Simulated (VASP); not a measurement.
A run of VASP 6.6.1 is set up as follows.

The input INCAR:

```
SYSTEM = MnPt
PREC = Accurate ; ENCUT = 500
EDIFF = 1E-6 ; ISMEAR = -1
SIGMA = 0.1 ; LREAL = .False.
LASPH = .True. ; NELM = 200
ALGO = Normal ; ISIF = 2
LWAVE = .False. ; LCHARG = .False.
ISPIN = 2 ; MAGMOM = 4 0
LORBIT = 11 ; LMAXMIX = 4
NBANDS = 22 ; GGA_COMPAT = .False.
```

File KPOINTS:

```
Automatic mesh
0
Gamma
  6 6 4
  0.5 0.5 0.5
```

The input POSCAR:

```
MnPt
1.0
    2.8300000000      0.0000000000      0.0000000000
    0.0000000000      2.8300000000      0.0000000000
    0.0000000000      0.0000000000      3.6600000000
Mn Pt
1 1
Direct
    0.0000000000      0.0000000000      0.0000000000
    0.5000000000      0.5000000000      0.5000000000
```

Potentials or basis: VASP PAW LDA potentials, release 64 (Mn_pv, Pt).

Run with:

```bash
$ cat potpaw_LDA.64/Mn_pv/POTCAR potpaw_LDA.64/Pt/POTCAR > POTCAR
$ mpirun -np 1 vasp_std > vasp.out
```

Problem. Predict the site moments.

Solution. Mn +3.41; Pt +0.24 μB.

Problem. Predict the net moment.

Solution. 3.79 μB per cell.

Stress tensor (GPa, compression positive):
```
-11.42   0.00   0.00
  0.00 -11.42   0.00
  0.00   0.00 -14.82
```

Caveat: the k points lie up to 0.43 Å⁻¹ apart.

Run time: the LDA single point behind this (2 atoms in its input) took 8 s of wall time on one MPI rank of Intel Xeon 8481C. The host was shared with other jobs.
